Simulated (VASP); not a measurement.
Input of a VASP 6.6.1 run:

File INCAR:

```
PREC = Accurate ; ENCUT = 500
EDIFF = 1E-8 ; ISMEAR = -1
SIGMA = 0.05 ; LREAL = F
LASPH = T ; NELM = 120
ALGO = Normal ; ISIF = 2
LWAVE = F ; LCHARG = F
GGA = PS ; NBANDS = 16
IBRION = 8 ; NSW = 1
GGA_COMPAT = F
```

Contents of KPOINTS:

```
Automatic mesh
0
Gamma
  7 7 7
```

POSCAR

```
GaAs
1.0
   -2.4780500000      2.6317040000      1.4848330000
    2.4780500000     -2.6317040000      1.4848330000
    2.4780500000      2.6317040000     -1.4848330000
As Ga
1 1
Direct
    0.9524160000      0.9524160000      0.0000000000
    0.6020630000      0.1020630000      0.5000000000
```

Potentials or basis: VASP PAW PBE potentials, release 64 (As, Ga_d).

Launch:

```console
$ cat potpaw_PBE.64/As/POTCAR potpaw_PBE.64/Ga_d/POTCAR > POTCAR
$ mpirun -np 1 vasp_std > vasp.out
```

What does it give for the highest phonon frequency at Γ, LO-TO splitting left out?

158 cm⁻¹.

Phonon frequencies in cm⁻¹ (negative: imaginary):
```
              q point       frequencies
(0.000, 0.000, 0.000)  0 0 0 67 143 158
```

Caveat: the cell stands under pressure or tension, which shifts response properties.

The PBEsol phonon run behind this needed 12 min (wall time) on one MPI rank of virtual AMD Turin. The host was shared, so the time is rough.
